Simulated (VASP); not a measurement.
# Tm (Fm-3m) in VASP: single point with PBE

Aim: the single point of Tm with PBE.

Program: VASP 6.6.1. These are calculated values, not measurements. Logs are shortened: lines on timing, memory, paths and dates and some standing lists are left out, and cuts for length are marked.

### Step 1. The cell of the first run

Symmetry: Fm-3m, No. 225, cubic system. The conventional cell has a = 4.936 Å, b = 4.936 Å, c = 4.936 Å, α = 90.00°, β = 90.00°, γ = 90.00°. Tm (site symmetry m-3m) has 12 Tm at 3.49 Å within 4.6 Å.

This isn't the form of Tm at room conditions, which is hcp.

### Step 2. Single point, PBE, collinear spin, ferromagnetic start

Input file INCAR:

```
SYSTEM = Tm
  PREC = Accurate
  ENCUT = 520
  EDIFF = 1E-6
  ISMEAR = -1
  SIGMA = 0.15
  LREAL = .FALSE.
  LASPH = .TRUE.
  NELM = 150
  ALGO = Normal
  ISIF = 2
  LWAVE = .FALSE.
  LCHARG = .FALSE.
  ISPIN = 2
  MAGMOM = 2
  LORBIT = 11
  LMAXMIX = 6
  GGA = PE
  NBANDS = 22
```

Input file KPOINTS:

```
Automatic mesh
0
G
  9 9 9
  0 0 0
```

Input file POSCAR:

```
Tm
1.0
    0.0000000000      2.4680255200      2.4680255200
    2.4680255200      0.0000000000      2.4680255200
    2.4680255200      2.4680255200      0.0000000000
Tm
1
Direct
    0.0000000000      0.0000000000      0.0000000000
```

Potentials or basis: VASP PAW PBE potentials, release 64 (Tm).

Started as:

```
> cat potpaw_PBE.64/Tm/POTCAR > POTCAR
> mpirun -np 1 vasp_std > vasp.out
```

OUTCAR:

```text
SYSTEM = Tm
   PREC = Accurate
   ENCUT = 520
   EDIFF = 1E-6
   ISMEAR = -1
   LREAL = .FALSE.
   LASPH = .TRUE.
   NELM = 150
   ISIF = 2
   ISPIN = 2
   LORBIT = 11
   GGA = PE

 ion  position               nearest neighbor table
   1  0.000  0.000  0.000-

  LATTYP: Found a face centered cubic cell.
 ALAT       =     4.9360510400

  Lattice vectors:

 A1 = (   0.0000000000,   2.4680255200,   2.4680255200)
 A2 = (   2.4680255200,   0.0000000000,   2.4680255200)
 A3 = (   2.4680255200,   2.4680255200,   0.0000000000)

Analysis of symmetry for initial positions (statically):
=====================================================================
 Subroutine PRICEL returns:
 Original cell was already a primitive cell.

 Routine SETGRP: Setting up the symmetry group for a
 face centered cubic supercell.

 Subroutine GETGRP returns: Found 48 space group operations
 (whereof 48 operations were pure point group operations)
 out of a pool of 48 trial point group operations.

The static configuration has the point symmetry O_h .

Analysis of symmetry for dynamics (positions and initial velocities):
=====================================================================
 Subroutine PRICEL returns:
 Original cell was already a primitive cell.

 Routine SETGRP: Setting up the symmetry group for a
 face centered cubic supercell.

 Subroutine GETGRP returns: Found 48 space group operations
 (whereof 48 operations were pure point group operations)
 out of a pool of 48 trial point group operations.

The dynamic configuration has the point symmetry O_h .

Analysis of structural, dynamic, and magnetic symmetry:
=====================================================================
 Subroutine PRICEL returns:
 Original cell was already a primitive cell.

 Routine SETGRP: Setting up the symmetry group for a
 face centered cubic supercell.

 Subroutine GETGRP returns: Found 48 space group operations
 (whereof 48 operations were pure point group operations)
 out of a pool of 48 trial point group operations.

The overall configuration has the point symmetry O_h .

 Subroutine INISYM returns: Found 48 space group operations
 (whereof 48 operations are pure point group operations),
 and found     1 'primitive' translations

----------------------------------------------------------------------------------------

                                     Primitive cell

  volume of cell :      30.0662

  direct lattice vectors                    reciprocal lattice vectors
     0.000000000  2.468025520  2.468025520    -0.202591098  0.202591098  0.202591098
     2.468025520  0.000000000  2.468025520     0.202591098 -0.202591098  0.202591098
     2.468025520  2.468025520  0.000000000     0.202591098  0.202591098 -0.202591098

  length of vectors
     3.490315163  3.490315163  3.490315163     0.350898075  0.350898075  0.350898075

  position of ions in fractional coordinates (direct lattice)
     0.000000000  0.000000000  0.000000000

  ion indices of the primitive-cell ions
   primitive index   ion index
                 1           1

----------------------------------------------------------------------------------------

 KPOINTS: Automatic mesh

Automatic generation of k-mesh.
 Grid dimensions read from file:
 generate k-points for:    9    9    9

 Generating k-lattice:

  Cartesian coordinates                     Fractional coordinates (reciprocal lattice)
    -0.022510122  0.022510122  0.022510122     0.111111111  0.000000000  0.000000000
     0.022510122 -0.022510122  0.022510122     0.000000000  0.111111111  0.000000000
     0.022510122  0.022510122 -0.022510122     0.000000000  0.000000000  0.111111111

  Length of vectors
     0.038988675  0.038988675  0.038988675

  Shift w.r.t. Gamma in fractional coordinates (k-lattice)
     0.000000000  0.000000000  0.000000000

 Subroutine IBZKPT returns following result:
 ===========================================

 Found     35 irreducible k-points:

 Following reciprocal coordinates:
            Coordinates               Weight
  0.000000  0.000000  0.000000      1.000000
  0.111111  0.000000  0.000000      8.000000
  0.222222  0.000000  0.000000      8.000000
  0.333333  0.000000  0.000000      8.000000
  0.444444  0.000000  0.000000      8.000000
  0.111111  0.111111  0.000000      6.000000
[... 16 lines left out ...]
 -0.333333  0.333333  0.000000     12.000000
  0.444444  0.444444  0.000000      6.000000
 [... further k-points ...]
   k-points           NKPTS =     35   k-points in BZ     NKDIM =     35   number of bands    NBANDS=     22
   number of dos      NEDOS =    301   number of ions     NIONS =      1
   total plane-waves  NPLWV =  21952
   dimension x,y,z NGX =    28 NGY =   28 NGZ =   28
   dimension x,y,z NGXF=    56 NGYF=   56 NGZF=   56
   ions per type =               1
   NGX,Y,Z   is equivalent  to a cutoff of  13.34, 13.34, 13.34 a.u.
   NGXF,Y,Z  is equivalent  to a cutoff of  26.67, 26.67, 26.67 a.u.
 SYSTEM =  Tm
   PREC   = accura    normal or accurate (medium, high low for compatibility)
   ISTART =      0    job   : 0-new  1-cont  2-samecut
   ICHARG =      2    charge: 1-file 2-atom 10-const
   ISPIN  =      2    spin polarized calculation?
   LNONCOLLINEAR =      F non collinear calculations
   LSORBIT =      F    spin-orbit coupling
   LASPH  =      T    aspherical Exc in radial PAW
   ENCUT  =  520.0 eV  38.22 Ry    6.18 a.u.   6.49  6.49  6.49*2*pi/ulx,y,z
   NELM   =    150;   NELMIN=  2; NELMDL= -5     # of ELM steps
   EDIFF  = 0.1E-05   stopping-criterion for ELM
   LREAL  =      F    real-space projection
   EDIFFG = 0.1E-04   stopping-criterion for IOM
   NSW    =      0    number of steps for IOM
   IBRION =     -1    ionic relax: 0-MD 1-quasi-New 2-CG
   NFREE  =      0    steps in history (QN), initial steepest desc. (CG)
   ISIF   =      2    stress and relaxation
   ISYM   =      2    0-nonsym 1-usesym 2-fastsym
   POTIM  = 0.5000    time-step for ionic-motion
   TEBEG  =    0.0;   TEEND  =   0.0 temperature during run
   PSTRESS=    0.0 pullay stress
   NELECT =      23.0000    total number of electrons
   NUPDOWN=      -1.0000    fix difference up-down
   EMIN   =  10.00;   EMAX   =-10.00  energy-range for DOS
   EFERMI =   0.00;   METHOD = LEGACY
   ISMEAR =    -1;   SIGMA  =   0.15  broadening in eV -4-tet -1-fermi 0-gaus
   EFERMI_NEDOS =   21; number of points for ismear=-14 and -15
   IALGO  =     38    algorithm
   IMIX   =      4    mixing-type and parameters
     AMIX     =   0.40;   BMIX     =  1.00
     AMIX_MAG =   1.60;   BMIX_MAG =  1.00
  volume/ion in A,a.u.               =      30.07       202.90
  Fermi-wavevector in a.u.,A,eV,Ry     =   1.497239  2.829371 30.500515  2.241725
  Thomas-Fermi vector in A             =   2.609152
   LORBIT       =     11    0 simple, 1 ext, 2 COOP (PROOUT), +10 PAW based schemes
   GGA     = PE    functional components
   LHFCALC =     F    Hartree Fock is set to
   AEXX    =    0.0000 exact exchange contribution
   IVDW    =     0    specifies the selected vdW correction
   LEPSILON=     F    determine dielectric tensor
   LRPA    =     F    only Hartree local field effects (RPA)
 spin polarized calculation
  energy-cutoff  :      520.00
  volume of cell :       30.07
 maximum number of plane-waves:       869
 NGX is ok and might be reduce to    28

 number of electron      23.0000007 magnetization       1.1694549

 Free energy of the ion-electron system (eV)
  ---------------------------------------------------
  ext. energy  EPLUGINS =         0.00000000
  ---------------------------------------------------
  free energy    TOTEN  =        -4.23823435 eV

  energy without entropy =       -3.74244751  energy(sigma->0) =       -3.99034093

 E-fermi :   2.3204     XC(G=0): -10.2821

 val. band max:        2.2873996618   @ k =  -0.4444   0.4444   0.0000
 cond. band min:       2.3376694692   @ k =   0.4444   0.4444   0.0000
 fundamental gap:      0.0502698074
 Fermi energy:         2.3204271051

 spin component 1

 k-point     1 :       0.0000    0.0000    0.0000
  band No.  band energies     occupation
      1     -48.0994      1.00000
      2     -21.0155      1.00000
      3     -21.0155      1.00000
      4     -21.0155      1.00000
      5      -3.0270      1.00000
      6       0.7766      0.99997
[... 14 lines left out ...]
     21      16.0212      0.00000
     22      18.0359      0.00000

 k-point     2 :       0.1111    0.0000    0.0000
  band No.  band energies     occupation
      1     -48.0943      1.00000
      2     -21.0958      1.00000
      3     -21.0255      1.00000
      4     -21.0255      1.00000
      5      -2.6800      1.00000
      6       0.7832      0.99996
[... 14 lines left out ...]
     21      16.7458      0.00000
     22      19.8642      0.00000
[... 523 lines left out ...]
     21      17.1213      0.00000
     22      20.4673      0.00000

 k-point    24 :       0.4444    0.4444    0.0000
  band No.  band energies     occupation
      1     -48.0429      1.00000
      2     -21.6038      1.00000
      3     -21.2395      1.00000
      4     -21.2395      1.00000
      5       0.7008      0.99998
      6       0.9533      0.99989
[... 14 lines left out ...]
     21      18.0831      0.00000
     22      21.8534      0.00000

 [... further k-points ...]

 spin component 2

 k-point     1 :       0.0000    0.0000    0.0000
  band No.  band energies     occupation
      1     -47.5669      1.00000
      2     -20.6496      1.00000
      3     -20.6496      1.00000
      4     -20.6496      1.00000
      5      -3.1079      1.00000
      6       2.0334      0.87145
[... 14 lines left out ...]
     21      15.9958      0.00000
     22      17.9071      0.00000

 k-point     2 :       0.1111    0.0000    0.0000
  band No.  band energies     occupation
      1     -47.5616      1.00000
      2     -20.7342      1.00000
      3     -20.6600      1.00000
      4     -20.6600      1.00000
      5      -2.7574      1.00000
      6       2.0164      0.88360
[... 14 lines left out ...]
     21      16.7290      0.00000
     22      19.7678      0.00000
[... 523 lines left out ...]
     21      17.1026      0.00000
     22      20.3740      0.00000

 k-point    24 :       0.4444    0.4444    0.0000
  band No.  band energies     occupation
      1     -47.5075      1.00000
      2     -21.2673      1.00000
      3     -20.8839      1.00000
      4     -20.8839      1.00000
      5       0.6699      0.99998
      6       1.9007      0.94258
[... 14 lines left out ...]
     21      18.1267      0.00000
     22      21.8434      0.00000

 [... further k-points ...]

------------------------ aborting loop because EDIFF is reached ----------------------------------------

  FORCE on cell =-STRESS in cart. coord.  units (eV):
  Direction    XX          YY          ZZ          XY          YZ          ZX
  --------------------------------------------------------------------------------------
  -------------------------------------------------------------------------------------
  Total        0.7114627      0.7114627      0.7114627     -0.0000000     -0.0000000      0.0000000
  in kB       37.9126214     37.9126214     37.9126214     -0.0000000     -0.0000000      0.0000000
  external PRESSURE =      37.9126214 kB  Pullay stress =       0.0000000 kB

 VOLUME and BASIS-vectors are now :
 -----------------------------------------------------------------------------
  energy-cutoff  :      520.00
  volume of cell :       30.07
      direct lattice vectors                 reciprocal lattice vectors
     0.000000000  2.468025520  2.468025520    -0.202591098  0.202591098  0.202591098
     2.468025520  0.000000000  2.468025520     0.202591098 -0.202591098  0.202591098
     2.468025520  2.468025520  0.000000000     0.202591098  0.202591098 -0.202591098

 POSITION                                       TOTAL-FORCE (eV/Angst)
 -----------------------------------------------------------------------------------
      0.00000      0.00000      0.00000         0.000000      0.000000      0.000000
 -----------------------------------------------------------------------------------
    total drift:                               -0.000000     -0.000000     -0.000000

  FREE ENERGIE OF THE ION-ELECTRON SYSTEM (eV)
  ---------------------------------------------------
  free  energy   TOTEN  =        -4.2382343453 eV

  energy  without entropy=       -3.7424475135  energy(sigma->0) =       -3.99034093

 total charge

# of ion       s       p       d       f       tot
--------------------------------------------------
    1        2.222   5.945   0.422  12.492  21.081

 magnetization (x)

# of ion       s       p       d       f       tot
--------------------------------------------------
    1        0.003  -0.027  -0.030   1.281   1.228
```

It took 62 s on 1 thread of Intel Xeon 6975P-C (Granite Rapids), shared host; peak memory 0.21 GiB.

What came out:

| Quantity | Value |
| --- | --- |
| Free energy | -4.2382 eV |
| Pressure | 3.8 GPa |
| Net moment | 1.17 μB per cell |
| Site moments | Tm +1.23 μB |
| Valence electrons inside the program's atomic spheres | Tm 21.08 |

Caveat: the magnetic or orbital state may not be the lowest; the cell stands under pressure; spin-orbit coupling is left out, which moves the levels of the heavy elements; semilocal functionals describe open f shells poorly, which spoils levels, moments and volumes. The state reached can hang on the start; a lower one may exist.
